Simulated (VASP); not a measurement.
The system is NaScTe2.

```
CELL_PARAMETERS angstrom
4.50036 0.00000 0.00000
0.00000 4.50036 0.00000
0.00000 0.00000 6.36447
ATOMIC_POSITIONS crystal
Na 0.00000 0.00000 0.00000
Te 0.00000 0.00000 0.50000
Te 0.50000 0.50000 0.00000
Sc 0.50000 0.50000 0.50000
```

* Program: VASP 6.6.1
* Task: relaxation of cell and atoms
* Functional: PBE
* Potentials or basis: VASP PAW PBE potentials, release 64 (Na_pv, Te, Sc_sv)
* Cutoff: 600 eV
* k mesh: 6 × 6 × 4
* Occupations: fermi-dirac, width 0.02 eV
* Spin: no spin polarisation

At the start: pressure -4.9 GPa; volume 32.23 Å³/atom.

Question: How do energy, volume and symmetry change on relaxing?

Answer: Over 7 steps the energy falls by 85.2 meV/atom and the volume is 27.68 Å³/atom (-14.1 %); space group P4/mmm (No. 123, to 0.1 Å) before and after.

Step by step:
```csv
step,energy change (eV),largest force (eV/Å),pressure (GPa),volume (Å³)
1,0.0000,0.0000,-4.86,128.90
2,-0.3392,0.0000,-0.35,111.49
3,-0.3404,0.0000,0.03,110.56
4,-0.3403,0.0000,0.17,110.21
5,-0.3408,0.0000,0.00,110.70
6,-0.3409,0.0000,-0.04,110.81
7,-0.3409,0.0000,0.01,110.73
```

Final structure:
```xyz
4
Lattice="4.3208 0.0000 0.0000 0.0000 4.3208 0.0000 0.0000 0.0000 5.9311" Properties=species:S:1:pos:R:3 pbc="T T T"
Na    0.0000    4.3208    0.0000
Te    0.0000    4.3208    2.9656
Te    2.1604    2.1604    0.0000
Sc    2.1604    2.1604    2.9656
```

Timing: the PBE cell relaxation behind this (4 atoms in its input) took 10 min of wall time on one MPI rank of AMD EPYC 7R13. The command was `mpirun -np 1 vasp_std > vasp.out`. The host was shared, so the time is rough.
